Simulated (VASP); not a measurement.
Wanted: the native input for a VASP 6.6.1 run.

- Task: single point
- Functional: PBE
- Potentials or basis: VASP PAW PBE potentials, release 64 (In_d, P)
- Cutoff: 500 eV
- k mesh: 4 × 4 × 4
- Occupations: gaussian, width 0.1 eV
- Spin: no spin polarisation
- Dipole correction: no
- Further INCAR settings: ALGO = Normal; EDIFF = 1e-06; NBANDS = 26

The structure of InP (hm.eA) lies in POSCAR:

```
InP
1.0
    4.1340644896      0.0000000000      0.0000000000
    0.0000000000      5.8464501267      0.0000000000
    0.0000000000      0.0000000000      4.2796555735
In P
2 2
Direct
    0.0000000000      0.0000000000      0.0000000000
    0.5000000000      0.5000000000      0.4999929000
    0.5000000000      0.2500000000      0.0000000000
    1.0000000000      0.7500000000      0.4999929000
```

These files were run (other wordings do the same):

INCAR

```
PREC     = Accurate       # precision mode
ENCUT    = 500            # plane-wave cutoff, eV
EDIFF    = 1E-6           # SCF threshold, eV
ISMEAR   = 0              # smearing method
SIGMA    = 0.1            # smearing width, eV
LREAL    = False          # projectors in reciprocal space
LASPH    = True           # aspherical terms in the spheres
NELM     = 120            # most SCF steps
ALGO     = Normal         # electronic algorithm
ISIF     = 2              # what is computed and relaxed
LWAVE    = False          # write WAVECAR
LCHARG   = False          # write CHGCAR
GGA      = PE             # functional
NBANDS   = 26             # bands
GGA_COMPAT= False
```

KPOINTS

```
Automatic mesh
0
Gamma
  4 4 4
```

Potentials or basis: VASP PAW PBE potentials, release 64 (In_d, P).

The run is started by

```sh
$ cat potpaw_PBE.64/In_d/POTCAR potpaw_PBE.64/P/POTCAR > POTCAR
$ mpirun -np 1 vasp_std > vasp.out
```

It gave:

| Item | Value |
| --- | --- |
| Pressure | 1.5 GPa |
| Largest force | 0.263 eV/Å |
| Band gap on the k mesh | 0.52 eV |

Caveat: spin-orbit coupling is left out, which moves the levels of the heavy elements.

Wall time 2 min on 1 thread of AMD EPYC 7R13, with other jobs on the host, peak memory 0.2 GiB.
